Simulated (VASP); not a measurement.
# Ta5O (F-43m) in VASP: notebook, part 2 of 2

VASP 6.6.1.

## (3) Relaxation of cell and atoms, PBE

This run uses another cell than the first one, of 18.86 Å³/atom.

Input file INCAR:

```
SYSTEM = Ta5O
ALGO     = Normal         ! electronic algorithm
EDIFF    = 1E-7           ! SCF threshold, eV
EDIFFG   = -0.01          ! ionic threshold
ENCUT    = 600            ! plane-wave cutoff, eV
GGA      = PE             ! functional
IBRION   = 2              ! ionic algorithm
ISIF     = 3              ! what is computed and relaxed
ISMEAR   = 0              ! smearing method
LASPH    = .True.         ! aspherical terms in the spheres
LCHARG   = .False.        ! write CHGCAR
LREAL    = .False.        ! projectors in reciprocal space
LWAVE    = .False.        ! write WAVECAR
NELM     = 100            ! most SCF steps
NSW      = 100            ! ionic steps
PREC     = Accurate       ! precision mode
SIGMA    = 0.1            ! smearing width, eV
```

Input file KPOINTS:

```
k-points
0
Gamma
  8 8 8
  0 0 0
```

Input file POSCAR:

```
Ta5O
1.0
    0.0000000000      3.8391170681      3.8391170681
    3.8391170681      0.0000000000      3.8391170681
    3.8391170681      3.8391170681      0.0000000000
Ta O
5 1
Direct
    0.2500000000      0.2500000000      0.2500000000
    0.6224810738      0.6224810738      0.6224810738
    0.1325567787      0.6224810738      0.6224810738
    0.6224810738      0.6224810738      0.1325567787
    0.6224810738      0.1325567787      0.6224810738
    0.0000000000      0.0000000000      0.0000000000
```

Potentials or basis: VASP PAW PBE potentials, release 64 (Ta_pv, O).

On the command line:

```sh
$ cat potpaw_PBE.64/Ta_pv/POTCAR potpaw_PBE.64/O/POTCAR > POTCAR
$ mpirun -np 1 vasp_std > vasp.out
```

OUTCAR:

```text
SYSTEM = Ta5O
   EDIFF = 1E-7
   EDIFFG = -0.01
   ENCUT = 600
   GGA = PE
   IBRION = 2
   ISIF = 3
   ISMEAR = 0
   LASPH = .True.
   LREAL = .False.
   NELM = 100
   NSW = 100
   PREC = Accurate

 ion  position               nearest neighbor table
   1  0.250  0.250  0.250-   3 3.18   5 3.18   3 3.18   4 3.18   4 3.18   5 3.18   2 3.18   2 3.18
                             2 3.18   5 3.18   3 3.18   4 3.18
   2  0.622  0.622  0.622-   3 2.66   4 2.66   5 2.66   3 2.77   5 2.77   4 2.77   1 3.18   1 3.18
                             1 3.18
   3  0.133  0.622  0.622-   2 2.66   4 2.66   5 2.66   5 2.77   4 2.77   2 2.77   1 3.18   1 3.18
                             1 3.18
   4  0.622  0.622  0.133-   2 2.66   3 2.66   5 2.66   5 2.77   3 2.77   2 2.77   1 3.18   1 3.18
                             1 3.18
   5  0.622  0.133  0.622-   2 2.66   3 2.66   4 2.66   3 2.77   4 2.77   2 2.77   1 3.18   1 3.18
                             1 3.18
   6  0.000  0.000  0.000-

  LATTYP: Found a face centered cubic cell.
 ALAT       =     7.6782341362

  Lattice vectors:

 A1 = (   0.0000000000,   3.8391170681,   3.8391170681)
 A2 = (   3.8391170681,   0.0000000000,   3.8391170681)
 A3 = (   3.8391170681,   3.8391170681,   0.0000000000)

Analysis of symmetry for initial positions (statically):
=====================================================================
 Subroutine PRICEL returns:
 Original cell was already a primitive cell.

 Routine SETGRP: Setting up the symmetry group for a
 face centered cubic supercell.

 Subroutine GETGRP returns: Found 24 space group operations
 (whereof 24 operations were pure point group operations)
 out of a pool of 48 trial point group operations.

The static configuration has the point symmetry T_d .

Analysis of symmetry for dynamics (positions and initial velocities):
=====================================================================
 Subroutine PRICEL returns:
 Original cell was already a primitive cell.

 Routine SETGRP: Setting up the symmetry group for a
 face centered cubic supercell.

 Subroutine GETGRP returns: Found 24 space group operations
 (whereof 24 operations were pure point group operations)
 out of a pool of 48 trial point group operations.

The dynamic configuration has the point symmetry T_d .

 Subroutine INISYM returns: Found 24 space group operations
 (whereof 24 operations are pure point group operations),
 and found     1 'primitive' translations

----------------------------------------------------------------------------------------

                                     Primitive cell

  volume of cell :     113.1681

  direct lattice vectors                    reciprocal lattice vectors
     0.000000000  3.839117068  3.839117068    -0.130238279  0.130238279  0.130238279
     3.839117068  0.000000000  3.839117068     0.130238279 -0.130238279  0.130238279
     3.839117068  3.839117068  0.000000000     0.130238279  0.130238279 -0.130238279

  length of vectors
     5.429331425  5.429331425  5.429331425     0.225579316  0.225579316  0.225579316

  position of ions in fractional coordinates (direct lattice)
     0.250000000  0.250000000  0.250000000
     0.622481074  0.622481074  0.622481074
     0.132556779  0.622481074  0.622481074
[... 65 lines left out ...]
 [... further k-points ...]
   k-points           NKPTS =     29   k-points in BZ     NKDIM =     29   number of bands    NBANDS=     36
   number of dos      NEDOS =    301   number of ions     NIONS =      6
   total plane-waves  NPLWV = 110592
   dimension x,y,z NGX =    48 NGY =   48 NGZ =   48
   dimension x,y,z NGXF=    96 NGYF=   96 NGZF=   96
   ions per type =               5   1
   NGX,Y,Z   is equivalent  to a cutoff of  14.70, 14.70, 14.70 a.u.
   NGXF,Y,Z  is equivalent  to a cutoff of  29.40, 29.40, 29.40 a.u.
 SYSTEM =  Ta5O
   PREC   = accura    normal or accurate (medium, high low for compatibility)
   ISTART =      0    job   : 0-new  1-cont  2-samecut
   ICHARG =      2    charge: 1-file 2-atom 10-const
   ISPIN  =      1    spin polarized calculation?
   LNONCOLLINEAR =      F non collinear calculations
   LSORBIT =      F    spin-orbit coupling
   LASPH  =      T    aspherical Exc in radial PAW
   ENCUT  =  600.0 eV  44.10 Ry    6.64 a.u.  10.84 10.84 10.84*2*pi/ulx,y,z
   NELM   =    100;   NELMIN=  2; NELMDL= -5     # of ELM steps
   EDIFF  = 0.1E-06   stopping-criterion for ELM
   LREAL  =      F    real-space projection
   EDIFFG = -.1E-01   stopping-criterion for IOM
   NSW    =    100    number of steps for IOM
   IBRION =      2    ionic relax: 0-MD 1-quasi-New 2-CG
   NFREE  =      1    steps in history (QN), initial steepest desc. (CG)
   ISIF   =      3    stress and relaxation
   ISYM   =      2    0-nonsym 1-usesym 2-fastsym
   POTIM  = 0.5000    time-step for ionic-motion
   TEBEG  =    0.0;   TEEND  =   0.0 temperature during run
   PSTRESS=    0.0 pullay stress
   NELECT =      61.0000    total number of electrons
   NUPDOWN=      -1.0000    fix difference up-down
   EMIN   =  10.00;   EMAX   =-10.00  energy-range for DOS
   EFERMI =   0.00;   METHOD = LEGACY
   ISMEAR =     0;   SIGMA  =   0.10  broadening in eV -4-tet -1-fermi 0-gaus
   EFERMI_NEDOS =   21; number of points for ismear=-14 and -15
   IALGO  =     38    algorithm
   IMIX   =      4    mixing-type and parameters
     AMIX     =   0.40;   BMIX     =  1.00
     AMIX_MAG =   1.60;   BMIX_MAG =  1.00
  volume/ion in A,a.u.               =      18.86       127.28
  Fermi-wavevector in a.u.,A,eV,Ry     =   1.332325  2.517729 24.151555  1.775089
  Thomas-Fermi vector in A             =   2.461268
   LORBIT       =      0    0 simple, 1 ext, 2 COOP (PROOUT), +10 PAW based schemes
   GGA     = PE    functional components
   LHFCALC =     F    Hartree Fock is set to
   AEXX    =    0.0000 exact exchange contribution
   IVDW    =     0    specifies the selected vdW correction
   LEPSILON=     F    determine dielectric tensor
   LRPA    =     F    only Hartree local field effects (RPA)
 conjugate gradient relaxation of ions
 non-spin polarized calculation
 Gauss-broadening in eV      SIGMA  =   0.10
  energy-cutoff  :      600.00
  volume of cell :      113.17
 maximum number of plane-waves:      3812
 NGX is ok and might be reduce to    48

--------------------------------------- Ionic step        1  -------------------------------------------

 number of electron      60.9999999 magnetization

 Free energy of the ion-electron system (eV)
  ---------------------------------------------------
  ext. energy  EPLUGINS =         0.00000000
  ---------------------------------------------------
  free energy    TOTEN  =       -58.86145585 eV

  energy without entropy =      -58.84916044  energy(sigma->0) =      -58.85530814

------------------------ aborting loop because EDIFF is reached ----------------------------------------

  FORCE on cell =-STRESS in cart. coord.  units (eV):
  Direction    XX          YY          ZZ          XY          YZ          ZX
  --------------------------------------------------------------------------------------
  -------------------------------------------------------------------------------------
  Total       -0.3834729     -0.3834729     -0.3834729      0.0000000      0.0000000      0.0000000
  in kB       -5.4290176     -5.4290176     -5.4290176      0.0000000      0.0000000      0.0000000
  external PRESSURE =      -5.4290176 kB  Pullay stress =       0.0000000 kB
[... 67 lines left out ...]
--------------------------------------- Ionic step        3  -------------------------------------------

 number of electron      60.9999999 magnetization

 Free energy of the ion-electron system (eV)
  ---------------------------------------------------
  ext. energy  EPLUGINS =         0.00000000
  ---------------------------------------------------
  free energy    TOTEN  =       -58.86234349 eV

  energy without entropy =      -58.85013563  energy(sigma->0) =      -58.85623956

 E-fermi :   4.4353     XC(G=0): -11.6681

 val. band max:        4.3971923773   @ k =  -0.3750   0.1250   0.0000
 cond. band min:       4.4599624701   @ k =  -0.2500   0.2500   0.0000
 fundamental gap:      0.0627700928
 Fermi energy:         4.4352840171

 k-point     1 :       0.0000    0.0000    0.0000
  band No.  band energies     occupation
      1     -30.8963      2.00000
      2     -30.4051      2.00000
      3     -30.4051      2.00000
      4     -30.4051      2.00000
      5     -30.0432      2.00000
      6     -30.0432      2.00000
[... 925 lines left out ...]
     35       5.7307      0.00000
     36       6.0688      0.00000

 [... further k-points ...]

------------------------ aborting loop because EDIFF is reached ----------------------------------------

  FORCE on cell =-STRESS in cart. coord.  units (eV):
  Direction    XX          YY          ZZ          XY          YZ          ZX
  --------------------------------------------------------------------------------------
  -------------------------------------------------------------------------------------
  Total        0.0018200      0.0018200      0.0018200      0.0000000      0.0000000      0.0000000
  in kB        0.0258545      0.0258545      0.0258545      0.0000000      0.0000000      0.0000000
  external PRESSURE =       0.0258545 kB  Pullay stress =       0.0000000 kB
[... 21 lines left out ...]
  FREE ENERGIE OF THE ION-ELECTRON SYSTEM (eV)
  ---------------------------------------------------
  free  energy   TOTEN  =       -58.8623434903 eV

  energy  without entropy=      -58.8501356304  energy(sigma->0) =      -58.85623956

 reached required accuracy - stopping structural energy minimisation
```

Run time: 4.2 min. Hardware: 1 thread of Intel Xeon 6975P-C (Granite Rapids), shared host; peak memory 0.4 GiB.

What came out:

* Free energy: -58.8623 eV
* Relaxed volume: 18.80 Å³/atom
* Relaxed cell: a = 5.423 Å, b = 5.423 Å, c = 5.423 Å, α = 60.00°, β = 60.00°, γ = 60.00°
* Space group after relaxing (to 0.1 Å): F-43m (No. 216)
* Energy gained by relaxing: 0.1 meV/atom
* Ionic steps: 3
* Pressure after relaxing: 0.0 GPa
* Band gap on the k mesh: zero (an odd number of electrons rules out a gap without spin polarisation)

The path:
| step | energy change (eV) | largest force (eV/Å) | pressure (GPa) | volume (Å³) |
| --- | --- | --- | --- | --- |
| 1 | 0.0000 | 0.0806 | -0.54 | 113.17 |
| 2 | 0.0018 | 0.1459 | 0.96 | 112.12 |
| 3 | -0.0009 | 0.0006 | 0.00 | 112.78 |

Final structure:
```
Ta O
1.0
     0.00000    3.83476    3.83476
     3.83476    0.00000    3.83476
     3.83476    3.83476    0.00000
Ta O
5 1
Direct
  0.25000 0.25000 0.25000
  0.62237 0.62237 0.62237
  0.13288 0.62237 0.62237
  0.62237 0.62237 0.13288
  0.62237 0.13288 0.62237
  0.00000 0.00000 0.00000
```

Caveat: spin-orbit coupling is left out, which moves the levels of the heavy elements.

The gap in the log of VASP goes by the Fermi energy; the results here count the filled bands.